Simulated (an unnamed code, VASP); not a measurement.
**One calculation of Al3B2Sb, two programs**

INCAR

```
PREC = Accurate
ENCUT = 600
EDIFF = 1E-7
ISMEAR = 0
SIGMA = 0.1
LREAL = F
LASPH = T
NELM = 100
ALGO = Normal
ISIF = 3
LWAVE = F
LCHARG = F
GGA = PE
IBRION = 2
NSW = 90
EDIFFG = -0.04
```

The input KPOINTS:

```
regular mesh
0
Gamma
  6 6 4
```

POSCAR

```
Al3B2Sb
1.0
    3.9963606000      0.0000000000      0.0000000000
   -1.9981803000      3.4609498000      0.0000000000
    0.0000000000      0.0000000000      6.9388197200
Al B Sb
3 2 1
Direct
    0.5000000000      0.0000000000      0.3712486300
    0.0000000000      0.5000000000      0.3712486300
    0.5000000000      0.5000000000      0.3712486300
    0.0000000000      0.0000000000      0.2053958400
    0.0000000000      0.0000000000      0.4500360900
    0.0000000000      0.0000000000      0.8855822400
```

Input for the unnamed code:

```yaml
crystal:
  lattice:
    - [3.9963606, 0.0, 0.0]
    - [-1.9981803, 3.4609498, 0.0]
    - [0.0, 0.0, 6.93881972]
  atoms:
    - { symbol: Al, position: [0.5, 0.0, 0.37124863] }
    - { symbol: Al, position: [0.0, 0.5, 0.37124863] }
    - { symbol: Al, position: [0.5, 0.5, 0.37124863] }
    - { symbol: B, position: [0.0, 0.0, 0.20539584] }
    - { symbol: B, position: [0.0, 0.0, 0.45003609] }
    - { symbol: Sb, position: [0.0, 0.0, 0.88558224] }
basis:
  ecutwfc: 420
kpoints:
  mp_grid: { grid: [6, 6, 4] }
hamiltonian:
  xc: pbe
scf:
  occupations: { method: gaussian, width: 0.1 }
  lower_state_search: "off"
output:
  forces: true
  stress: true
  eigenvalues: true
relax:
  adjacent_minimum: "off"
  f_tol: 0.04
  max_steps: 70
  cell: { stress_tol: 0.4 }
```

Alike in both runs: task relaxation of cell and atoms; functional PBE; k mesh 6 × 6 × 4; occupations gaussian, width 0.1 eV; no spin polarisation.

|  | VASP | unnamed code |
| --- | --- | --- |
| version | VASP 6.6.1 | unnamed code |
| potentials or method | VASP PAW PBE potentials, release 64 (Al, B, Sb), cutoff 600 eV | scalar-relativistic, plane waves, PAW |
| valence electrons in the cell | 20 | 30 |

The unnamed code gave:

| Property | Result |
| --- | --- |
| gap on the k mesh at the Fermi level, each at its own relaxed structure (eV) | none |
| relaxed volume (Å³/atom) | 21.86 |
| relaxed cell length with the largest relative difference (Å) | 4.986 |

Q: Which values does VASP return?

A: gap on the k mesh at the Fermi level, each at its own relaxed structure (eV): none; relaxed volume (Å³/atom): 21.79; relaxed cell length with the largest relative difference (Å): 4.971.

A gap of «none» marks a metal or a gap that the smearing closes. VASP's potentials hold 20 valence electrons a cell and the unnamed code's 30, so a difference there can come from the potentials and not from the codes.

Neither program's run includes spin-orbit coupling. Noted on VASP's run: the volume moved by over 15 %.

Time and hardware:

- unnamed code: 78 s of wall time on 1 thread of an Intel Xeon at 2.7 GHz, started by `dft run input.yaml --threads 1 --pin off --max-ram 2560MiB --backend cpu --events-out ev --progress --plain --runs-dir out`.

Each time is that of a single run on a shared host, so it is rough. The unnamed code's time covers its whole relaxation, of 16 steps. The unnamed code was a development build.
